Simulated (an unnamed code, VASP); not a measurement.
**Cd2H2Pt in VASP and in the unnamed code**

```
H Pt Cd
1.0
     4.73936    0.00000    0.00000
    -2.36968    4.10440    0.00000
     0.00000    0.00000    4.61197
H Pt Cd
2 1 2
Direct
  0.00000 0.00000 0.37940
  0.00000 0.00000 0.62060
  0.00000 0.00000 0.00000
  0.33330 0.66670 0.27580
  0.66670 0.33330 0.72420
```

Alike in both runs: task single point; functional r2SCAN; k mesh 6 × 6 × 6; occupations gaussian, width 0.0147 eV; no spin polarisation.

```csv
,VASP,unnamed code
version,VASP 6.6.1,unnamed code
potentials or method,"VASP PAW PBE potentials, release 64 (H, Pt, Cd)",PAW plane waves
plane-wave cutoff (eV),550,500
valence electrons in the cell,36,60
```

The unnamed code gave:

```
pressure (GPa)                                                : -8.9
traceless stress, the component that is largest in VASP (GPa) : -0.07
rms of the force components (eV/Å)                            : 0.353
```

Task: Estimate VASP's values.

Result: Pressure (GPa): -8.7; traceless stress, the component that is largest in VASP (GPa): -0.06; rms of the force components (eV/Å): 0.346.

VASP's potentials were made for PBE, not for r2SCAN. Atom by atom the forces differ by 0.011 eV/Å (rms over components). VASP's potentials hold 36 valence electrons a cell and the unnamed code's 60, so a difference there can come from the potentials and not from the codes. The unnamed code's warnings: structure snapped to symmetry.

Neither program's run includes spin-orbit coupling.
